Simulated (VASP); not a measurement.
Write the native input for VASP 6.6.1 that does the following.

```
Task                   : single point
Functional             : PBE
Dispersion             : D3(BJ)
Potentials or basis    : VASP PAW PBE potentials, release 64 (C, F)
Cutoff                 : 520 eV
k mesh                 : 1 × 1 × 1
Occupations            : fermi-dirac, width 0.05 eV
Spin                   : no spin polarisation
Dipole correction      : no
Further INCAR settings : ALGO = Normal; EDIFF = 1e-06; NBANDS = 117
```

The structure of CF4 lies in POSCAR:

```
CF4
1.0
    8.4371370000      0.0000000000      0.0000000000
    0.0000000000      8.4371370000      0.0000000000
    0.0000000000      0.0000000000      8.4371370000
C F
6 24
Direct
    0.7496144723      0.7871153449      0.7746940698
    0.9046196595      0.6099936507      0.2785305015
    0.3822386670      0.3189352028      0.9025454962
    0.1803099796      0.2040976696      0.4467984815
    0.4430057258      0.8849447390      0.2085423053
    0.9411960479      0.1951017270      0.9472881618
    0.5956167359      0.8610977871      0.7791624102
    0.8189152316      0.8087222004      0.9228485919
    0.7425386123      0.6261602721      0.7600801077
    0.8253155069      0.8682803183      0.6736882428
    0.9065515945      0.7583378106      0.3395109028
    1.0481754652      0.5486102691      0.2695345589
    0.8238813711      0.5302035513      0.3756606062
    0.8271763277      0.6083817295      0.1331257274
    0.3699003584      0.2603134215      1.0519682210
    0.3563649612      0.2126669272      0.7865819887
    0.2703997813      0.4192061833      0.8810453119
    0.5396143265      0.3684899273      0.8753443259
    0.2617001478      0.3413361665      0.4878076532
    0.0298086898      0.2001982426      0.4967798911
    0.1867221073      0.1917000992      0.2856063615
    0.2530834808      0.0846732725      0.5137761779
    0.5710112328      0.8326876759      0.1198036727
    0.3310957260      0.8658742889      0.0990264826
    0.4321371100      0.7949141990      0.3358485230
    0.4755641635      1.0306458222      0.2567103035
    1.0855578142      0.1413512664      0.9363010225
    0.8640490252      0.1022858820      1.0627301655
    0.9609657873      0.3361566844      1.0008726894
    0.8580991396      0.1894837076      0.8231583771
```

The input as run:

INCAR

```
SYSTEM = CF4
PREC = Accurate
ENCUT = 520
EDIFF = 1E-6
ISMEAR = -1
SIGMA = 0.05
LREAL = .False.
LASPH = .True.
NELM = 120
ALGO = Normal
ISIF = 2
LWAVE = .False.
LCHARG = .True.
GGA = PE
IVDW = 12
LELF = .True.
LVHAR = .True.
NBANDS = 117
GGA_COMPAT = .False.
```

KPOINTS

```
Automatic mesh
0
Gamma
  1 1 1
  0 0 0
```

Potentials or basis: VASP PAW PBE potentials, release 64 (C, F).

Run with:

```console
$ cat potpaw_PBE.64/C/POTCAR potpaw_PBE.64/F/POTCAR > POTCAR
$ mpirun -np 1 vasp_gam > vasp.out
```

It gave:

* Pressure: 1.7 GPa
* Largest force: 5.032 eV/Å
* Dispersion energy per atom: -0.027 eV

Caveat: the k points lie up to 0.74 Å⁻¹ apart; the atoms stand as in a frame of molecular dynamics.

Wall time 93 s on 1 thread of Intel Xeon 8481C (shared host), peak memory 0.55 GiB.
